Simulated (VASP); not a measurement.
# GaAs2 (I4/mmm) in VASP: relaxation of cell and atoms with PBE

Aim: the relaxation of cell and atoms of GaAs2 with PBE.

All numbers are computed with VASP 6.6.1; they aren't measurements. Logs are shortened: lines on timing, memory, paths and dates and some standing lists are left out, and cuts for length are marked.

## (1) The cell of the first run

Symmetry: I4/mmm, No. 139, tetragonal system. The conventional cell has a = 5.198 Å, b = 5.198 Å, c = 5.701 Å, α = 90.00°, β = 90.00°, γ = 90.00°. Within 3.4 Å of Ga (site symmetry 4/mmm) lie 4 As at 2.60 Å. Within 3.4 Å of As (site symmetry mmm) lie 2 Ga at 2.60 Å and 2 As at 2.85 Å.

The cell was generated, and may not be a known phase.

## (2) Relaxation of cell and atoms, PBE

INCAR reads:

```
PREC = Accurate
ENCUT = 500
EDIFF = 1E-7
ISMEAR = 0
SIGMA = 0.2
LREAL = False
LASPH = True
NELM = 120
ALGO = Normal
ISIF = 3
LWAVE = False
LCHARG = False
GGA = PE
IBRION = 2
NSW = 36
EDIFFG = -0.08
GGA_COMPAT = False
NELMIN = 4
```

KPOINTS reads:

```
regular mesh
0
Gamma
  5 5 5
```

POSCAR reads:

```
GaAs2
1.0
   -2.5989659200      2.5989659200      2.8506041200
    2.5989659200     -2.5989659200      2.8506041200
    2.5989659200      2.5989659200     -2.8506041200
Ga As
1 2
Direct
    0.5000000000      0.5000000000      0.0000000000
    0.5000000000      0.0000000000      0.5000000000
    0.0000000000      0.5000000000      0.5000000000
```

Potentials or basis: VASP PAW PBE potentials, release 64 (Ga_d, As).

Run with:

```
$ cat potpaw_PBE.64/Ga_d/POTCAR potpaw_PBE.64/As/POTCAR > POTCAR
$ mpirun -np 1 vasp_std > vasp.out
```

OUTCAR:

```text
PREC = Accurate
   ENCUT = 500
   EDIFF = 1E-7
   ISMEAR = 0
   LREAL = False
   LASPH = True
   NELM = 120
   ISIF = 3
   GGA = PE
   IBRION = 2
   NSW = 36
   EDIFFG = -0.08
   NELMIN = 4

 ion  position               nearest neighbor table
   1  0.500  0.500  0.000-   2 2.60   3 2.60   2 2.60   3 2.60
   2  0.500  0.000  0.500-   1 2.60   1 2.60   3 2.85   3 2.85
   3  0.000  0.500  0.500-   1 2.60   1 2.60   2 2.85   2 2.85

  LATTYP: Found a body centered tetragonal cell.
 ALAT       =     5.1979318400
 C/A-ratio  =     1.0968224316

  Lattice vectors:

 A1 = (  -2.5989659200,   2.5989659200,   2.8506041200)
 A2 = (   2.5989659200,  -2.5989659200,   2.8506041200)
 A3 = (   2.5989659200,   2.5989659200,  -2.8506041200)

Analysis of symmetry for initial positions (statically):
=====================================================================
 Subroutine PRICEL returns:
 Original cell was already a primitive cell.

 Routine SETGRP: Setting up the symmetry group for a
 body centered tetragonal supercell.

 Subroutine GETGRP returns: Found 16 space group operations
 (whereof 16 operations were pure point group operations)
 out of a pool of 16 trial point group operations.

The static configuration has the point symmetry D_4h.

Analysis of symmetry for dynamics (positions and initial velocities):
=====================================================================
 Subroutine PRICEL returns:
 Original cell was already a primitive cell.

 Routine SETGRP: Setting up the symmetry group for a
 body centered tetragonal supercell.

 Subroutine GETGRP returns: Found 16 space group operations
 (whereof 16 operations were pure point group operations)
 out of a pool of 16 trial point group operations.

The dynamic configuration has the point symmetry D_4h.

 Subroutine INISYM returns: Found 16 space group operations
 (whereof 16 operations are pure point group operations),
 and found     1 'primitive' translations

----------------------------------------------------------------------------------------

                                     Primitive cell

  volume of cell :      77.0190

  direct lattice vectors                    reciprocal lattice vectors
    -2.598965920  2.598965920  2.850604120     0.000000000  0.192384208  0.175401416
     2.598965920 -2.598965920  2.850604120     0.192384208  0.000000000  0.175401416
     2.598965920  2.598965920 -2.850604120     0.192384208  0.192384208  0.000000000

  length of vectors
     4.651364483  4.651364483  4.651364483     0.260340816  0.260340816  0.272072356

  position of ions in fractional coordinates (direct lattice)
     0.500000000  0.500000000  0.000000000
     0.500000000  0.000000000  0.500000000
     0.000000000  0.500000000  0.500000000

  ion indices of the primitive-cell ions
   primitive index   ion index
                 1           1
                 2           2
                 3           3

----------------------------------------------------------------------------------------

 KPOINTS: regular mesh

Automatic generation of k-mesh.
 Grid dimensions read from file:
 generate k-points for:    5    5    5

 Generating k-lattice:

  Cartesian coordinates                     Fractional coordinates (reciprocal lattice)
     0.000000000  0.038476842  0.035080283     0.200000000 -0.000000000  0.000000000
     0.038476842  0.000000000  0.035080283    -0.000000000  0.200000000  0.000000000
     0.038476842  0.038476842  0.000000000     0.000000000  0.000000000  0.200000000

  Length of vectors
     0.052068163  0.052068163  0.054414471

  Shift w.r.t. Gamma in fractional coordinates (k-lattice)
     0.000000000  0.000000000  0.000000000

 Subroutine IBZKPT returns following result:
 ===========================================

 Found     18 irreducible k-points:

 Following reciprocal coordinates:
            Coordinates               Weight
  0.000000  0.000000  0.000000      1.000000
  0.200000  0.000000 -0.000000      8.000000
  0.400000  0.000000  0.000000      8.000000
  0.200000  0.200000 -0.000000      8.000000
  0.400000  0.200000 -0.000000     16.000000
 -0.400000  0.200000 -0.000000     16.000000
[... 10 lines left out ...]
 -0.400000  0.400000  0.400000      4.000000
 -0.400000 -0.400000  0.400000      2.000000
   k-points           NKPTS =     18   k-points in BZ     NKDIM =     18   number of bands    NBANDS=     15
   number of dos      NEDOS =    301   number of ions     NIONS =      3
   total plane-waves  NPLWV =  46656
   dimension x,y,z NGX =    36 NGY =   36 NGZ =   36
   dimension x,y,z NGXF=    72 NGYF=   72 NGZF=   72
   ions per type =               1   2
   NGX,Y,Z   is equivalent  to a cutoff of  12.87, 12.87, 12.87 a.u.
   NGXF,Y,Z  is equivalent  to a cutoff of  25.73, 25.73, 25.73 a.u.
 SYSTEM =  unknown system
   PREC   = accura    normal or accurate (medium, high low for compatibility)
   ISTART =      0    job   : 0-new  1-cont  2-samecut
   ICHARG =      2    charge: 1-file 2-atom 10-const
   ISPIN  =      1    spin polarized calculation?
   LNONCOLLINEAR =      F non collinear calculations
   LSORBIT =      F    spin-orbit coupling
   LASPH  =      T    aspherical Exc in radial PAW
   ENCUT  =  500.0 eV  36.75 Ry    6.06 a.u.   8.48  8.48  8.48*2*pi/ulx,y,z
   NELM   =    120;   NELMIN=  4; NELMDL= -5     # of ELM steps
   EDIFF  = 0.1E-06   stopping-criterion for ELM
   LREAL  =      F    real-space projection
   EDIFFG = -.8E-01   stopping-criterion for IOM
   NSW    =     36    number of steps for IOM
   IBRION =      2    ionic relax: 0-MD 1-quasi-New 2-CG
   NFREE  =      1    steps in history (QN), initial steepest desc. (CG)
   ISIF   =      3    stress and relaxation
   ISYM   =      2    0-nonsym 1-usesym 2-fastsym
   POTIM  = 0.5000    time-step for ionic-motion
   TEBEG  =    0.0;   TEEND  =   0.0 temperature during run
   PSTRESS=    0.0 pullay stress
   NELECT =      23.0000    total number of electrons
   NUPDOWN=      -1.0000    fix difference up-down
   EMIN   =  10.00;   EMAX   =-10.00  energy-range for DOS
   EFERMI =   0.00;   METHOD = LEGACY
   ISMEAR =     0;   SIGMA  =   0.20  broadening in eV -4-tet -1-fermi 0-gaus
   EFERMI_NEDOS =   21; number of points for ismear=-14 and -15
   IALGO  =     38    algorithm
   IMIX   =      4    mixing-type and parameters
     AMIX     =   0.40;   BMIX     =  1.00
     AMIX_MAG =   1.60;   BMIX_MAG =  1.00
  volume/ion in A,a.u.               =      25.67       173.25
  Fermi-wavevector in a.u.,A,eV,Ry     =   1.094254  2.067840 16.291500  1.197392
  Thomas-Fermi vector in A             =   2.230555
   LORBIT       =      0    0 simple, 1 ext, 2 COOP (PROOUT), +10 PAW based schemes
   GGA     = PE    functional components
   LHFCALC =     F    Hartree Fock is set to
   AEXX    =    0.0000 exact exchange contribution
   IVDW    =     0    specifies the selected vdW correction
   LEPSILON=     F    determine dielectric tensor
   LRPA    =     F    only Hartree local field effects (RPA)
 conjugate gradient relaxation of ions
 non-spin polarized calculation
 Gauss-broadening in eV      SIGMA  =   0.20
  energy-cutoff  :      500.00
  volume of cell :       77.02
 maximum number of plane-waves:      1977
 NGX is ok and might be reduce to    36

--------------------------------------- Ionic step        1  -------------------------------------------

 number of electron      23.0000014 magnetization

 Free energy of the ion-electron system (eV)
  ---------------------------------------------------
  ext. energy  EPLUGINS =         0.00000000
  ---------------------------------------------------
  free energy    TOTEN  =       -11.04517027 eV

  energy without entropy =      -11.00223622  energy(sigma->0) =      -11.02370324

------------------------ aborting loop because EDIFF is reached ----------------------------------------

  FORCE on cell =-STRESS in cart. coord.  units (eV):
  Direction    XX          YY          ZZ          XY          YZ          ZX
  --------------------------------------------------------------------------------------
  -------------------------------------------------------------------------------------
  Total       -0.1028854     -0.1028854     -3.8170891      0.0000000      0.0000000      0.0000000
  in kB       -2.1402591     -2.1402591    -79.4044438      0.0000000      0.0000000      0.0000000
  external PRESSURE =     -27.8949873 kB  Pullay stress =       0.0000000 kB

 VOLUME and BASIS-vectors are now :
 -----------------------------------------------------------------------------
  energy-cutoff  :      500.00
  volume of cell :       77.02
      direct lattice vectors                 reciprocal lattice vectors
    -2.598965920  2.598965920  2.850604120     0.000000000  0.192384208  0.175401416
     2.598965920 -2.598965920  2.850604120     0.192384208  0.000000000  0.175401416
     2.598965920  2.598965920 -2.850604120     0.192384208  0.192384208  0.000000000

 POSITION                                       TOTAL-FORCE (eV/Angst)
 -----------------------------------------------------------------------------------
      0.00000      0.00000      2.85060         0.000000     -0.000000      0.000000
      0.00000      2.59897      0.00000        -0.000000      0.000000     -0.000000
      2.59897      0.00000      0.00000        -0.000000     -0.000000     -0.000000
 -----------------------------------------------------------------------------------
    total drift:                                0.000000     -0.000000      0.000000

  FREE ENERGIE OF THE ION-ELECTRON SYSTEM (eV)
  ---------------------------------------------------
  free  energy   TOTEN  =       -11.0451702676 eV
[... 91 lines left out ...]
 VOLUME and BASIS-vectors are now :
 -----------------------------------------------------------------------------
  energy-cutoff  :      500.00
  volume of cell :       71.32
      direct lattice vectors                 reciprocal lattice vectors
    -2.594027060  2.594027060  2.649629353     0.000000000  0.192750495  0.188705639
     2.594027060 -2.594027060  2.649629353     0.192750495  0.000000000  0.188705639
     2.594027060  2.594027060 -2.649629353     0.192750495  0.192750495  0.000000000

 POSITION                                       TOTAL-FORCE (eV/Angst)
 -----------------------------------------------------------------------------------
      0.00000      0.00000      2.64963         0.000000      0.000000     -0.000000
      2.59403      0.00000      2.64963        -0.000000     -0.000000      0.000000
      0.00000      2.59403      2.64963        -0.000000     -0.000000      0.000000
 -----------------------------------------------------------------------------------
    total drift:                                0.000000     -0.000000      0.000000

  FREE ENERGIE OF THE ION-ELECTRON SYSTEM (eV)
  ---------------------------------------------------
  free  energy   TOTEN  =       -11.2053749833 eV

  energy  without entropy=      -11.1580277004  energy(sigma->0) =      -11.18170134

--------------------------------------- Ionic step        5  -------------------------------------------

 number of electron      23.0000002 magnetization

 Free energy of the ion-electron system (eV)
  ---------------------------------------------------
  ext. energy  EPLUGINS =         0.00000000
  ---------------------------------------------------
  free energy    TOTEN  =       -11.20959657 eV

  energy without entropy =      -11.16188695  energy(sigma->0) =      -11.18574176

 E-fermi :   3.6506     XC(G=0):  -9.5165

 val. band max:        3.6134876156   @ k =  -0.4000  -0.4000   0.2000
 cond. band min:       3.6603181355   @ k =  -0.2000   0.4000   0.2000
 fundamental gap:      0.0468305199
 Fermi energy:         3.6506203276

 k-point     1 :       0.0000    0.0000    0.0000
  band No.  band energies     occupation
      1     -11.3233      2.00000
      2     -11.2589      2.00000
      3     -11.2431      2.00000
      4     -11.2431      2.00000
      5     -11.1616      2.00000
      6      -9.3029      2.00000
      7      -3.8507      2.00000
      8      -0.2823      2.00000
      9       0.7562      2.00000
     10       1.0504      2.00000
     11       1.0504      2.00000
     12       3.4247      1.88992
     13       3.4247      1.88992
     14       6.4060      0.00000
     15       8.1538      0.00000

 k-point     2 :       0.2000    0.0000   -0.0000
  band No.  band energies     occupation
      1     -11.3163      2.00000
      2     -11.2606      2.00000
      3     -11.2425      2.00000
      4     -11.2420      2.00000
      5     -11.1610      2.00000
      6      -8.9770      2.00000
      7      -4.8401      2.00000
      8      -0.6851      2.00000
      9       0.7897      2.00000
     10       0.7979      2.00000
     11       2.5460      2.00000
     12       3.0516      1.99998
     13       3.3569      1.96219
     14       6.0022      0.00000
     15       8.6330      0.00000
[... 299 lines left out ...]
 VOLUME and BASIS-vectors are now :
 -----------------------------------------------------------------------------
  energy-cutoff  :      500.00
  volume of cell :       72.27
      direct lattice vectors                 reciprocal lattice vectors
    -2.614590455  2.614590455  2.643137481     0.000000000  0.191234539  0.189169123
     2.614590455 -2.614590455  2.643137481     0.191234539  0.000000000  0.189169123
     2.614590455  2.614590455 -2.643137481     0.191234539  0.191234539  0.000000000

 POSITION                                       TOTAL-FORCE (eV/Angst)
 -----------------------------------------------------------------------------------
      0.00000      0.00000      2.64314         0.000000      0.000000      0.000000
      0.00000      2.61459      0.00000        -0.000000     -0.000000     -0.000000
      2.61459      0.00000      0.00000         0.000000     -0.000000     -0.000000
 -----------------------------------------------------------------------------------
    total drift:                                0.000000     -0.000000      0.000000

  FREE ENERGIE OF THE ION-ELECTRON SYSTEM (eV)
  ---------------------------------------------------
  free  energy   TOTEN  =       -11.2095965672 eV

  energy  without entropy=      -11.1618869481  energy(sigma->0) =      -11.18574176

 reached required accuracy - stopping structural energy minimisation
```

It took 77 s on 1 thread of Intel Xeon 8481C, shared host; peak memory 0.22 GiB.

Results:

```yaml
Free_energy: -11.2096 eV
Relaxed_volume: 24.09 Å³/atom
Relaxed_cell: a = 4.545 Å, b = 4.545 Å, c = 4.545 Å, α = 109.77°, β = 109.77°, γ = 108.88°
Space_group_after_relaxing_to_0.1_Å: I4/mmm (No. 139)
Energy_gained_by_relaxing: 54.8 meV/atom
Ionic_steps: 5
Pressure_after_relaxing: 0.2 GPa
Band_gap_on_the_k_mesh: zero (an odd number of electrons rules out a gap without spin polarisation)
```

Step by step:
```csv
step,energy change (eV),largest force (eV/Å),pressure (GPa),volume (Å³)
1,0.0000,0.0000,-2.79,77.02
2,-0.1570,0.0000,0.09,72.05
3,-0.1602,0.0000,0.63,71.43
4,-0.1602,0.0000,0.73,71.32
5,-0.1644,0.0000,0.16,72.27
```

Final structure:
```
CELL_PARAMETERS angstrom
-2.61459 2.61459 2.64314
2.61459 -2.61459 2.64314
2.61459 2.61459 -2.64314
ATOMIC_POSITIONS crystal
Ga 0.50000 0.50000 0.00000
As 0.50000 0.00000 0.50000
As 0.00000 0.50000 0.50000
```

Caveat: an odd number of electrons without spin polarisation forces a metal; a magnetic or distorted state may lie lower.

The gap in the log of VASP goes by the Fermi energy; the results here count the filled bands.